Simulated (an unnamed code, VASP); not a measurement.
**BaH2: VASP beside the unnamed code**

File INCAR:

```
SYSTEM = BaH2
PREC = Accurate ; ENCUT = 520
EDIFF = 1E-7 ; ISMEAR = -1
SIGMA = 0.05 ; LREAL = .False.
LASPH = .True. ; NELM = 100
ALGO = Normal ; ISIF = 2
LWAVE = .False. ; LCHARG = .False.
GGA = PS ; NBANDS = 36
```

File KPOINTS:

```
Automatic mesh
0
Gamma
  4 7 4
  0 0 0
```

Contents of POSCAR:

```
BaH2
1.0
    6.8813786707      0.0000000000      0.0000000000
    0.0000000000      4.2228483951      0.0000000000
    0.0000000000      0.0000000000      7.9614065952
Ba H
4 8
Direct
    0.7397100000      0.7500000000      0.1113700000
    0.7602900000      0.2500000000      0.6113700000
    0.2397100000      0.7500000000      0.3886300000
    0.2602900000      0.2500000000      0.8886300000
    0.3540000000      0.7500000000      0.0865000000
    0.1460000000      0.2500000000      0.5865000000
    0.8540000000      0.7500000000      0.4135000000
    0.6460000000      0.2500000000      0.9135000000
    0.9570000000      0.7500000000      0.8260000000
    0.5430000000      0.2500000000      0.3260000000
    0.4570000000      0.7500000000      0.6740000000
    0.0430000000      0.2500000000      0.1740000000
```

File input.yaml:

```yaml
crystal:
  lattice:
    - [6.8813786707, 0.0, 0.0]
    - [0.0, 4.2228483951, 0.0]
    - [0.0, 0.0, 7.9614065952]
  atoms:
    - { symbol: Ba, position: [0.73971, 0.75, 0.11137] }
    - { symbol: Ba, position: [0.76029, 0.25, 0.61137] }
    - { symbol: Ba, position: [0.23971, 0.75, 0.38863] }
    - { symbol: Ba, position: [0.26029, 0.25, 0.88863] }
    - { symbol: H, position: [0.354, 0.75, 0.0865] }
    - { symbol: H, position: [0.146, 0.25, 0.5865] }
    - { symbol: H, position: [0.854, 0.75, 0.4135] }
    - { symbol: H, position: [0.646, 0.25, 0.9135] }
    - { symbol: H, position: [0.957, 0.75, 0.826] }
    - { symbol: H, position: [0.543, 0.25, 0.326] }
    - { symbol: H, position: [0.457, 0.75, 0.674] }
    - { symbol: H, position: [0.043, 0.25, 0.174] }
hamiltonian:
  xc: pbesol
  pseudopotentials: { kind: paw }
kpoints:
  mp_grid: { grid: [4, 7, 4] }
scf:
  occupations: { method: fermi_dirac, width: 0.05 }
output:
  forces: true
  stress: true
  eigenvalues: true
  write_density: true
  write_potential: true
  elf: true
  volumetric_format: npy
```

Alike in both runs: task single point; functional PBEsol; k mesh 4 × 7 × 4; occupations fermi-dirac, width 0.05 eV; no spin polarisation.

|  | VASP | unnamed code |
| --- | --- | --- |
| version | VASP 6.6.1 | unnamed code |
| potentials or method | VASP PAW PBE potentials, release 64 (Ba_sv, H) | unnamed-code PAW |
| plane-wave cutoff (eV) | 520 | 420 |
| valence electrons in the cell | 48 | 48 |

```tsv
	VASP	unnamed code	unnamed code less VASP
gap on the k mesh at the Fermi level (eV)	2.77	2.80	+0.026
least direct gap on the mesh (eV)	3.22	3.26	+0.039
pressure (GPa)	-2.0	-2.4	-0.37
traceless stress, the component that is largest in VASP (GPa)	-0.68	-0.62	+0.062
rms of the force components (eV/Å)	0.123	0.118	-0.0049
```

VASP's potentials were made for PBE, not for PBEsol. Atom by atom the forces differ by 0.006 eV/Å (rms over components).

Neither program's run includes spin-orbit coupling. Noted on the unnamed code's run: odd divisions of the mesh miss points on the zone boundary, where band edges often lie, so the gap on the mesh can be too wide.

Run times:

|  | VASP | unnamed code |
| --- | --- | --- |
| wall time | not given | 5.9 s |
| run on | 1 core | 4 threads |
| processor | Intel Xeon Platinum 8259CL (Skylake/Cascade Lake) | Arm Neoverse V2 |
| launch command | `mpirun -np 1 vasp_std > vasp.out` | `dft run input.yaml --threads 4 --pin off --max-ram 11264MiB --backend cpu --events-out ev --progress --plain --runs-dir out` |

Each time is that of a single run on a host shared with other jobs, which can slow it. A run may also have computed things that aren't shown. The unnamed code was a development build.
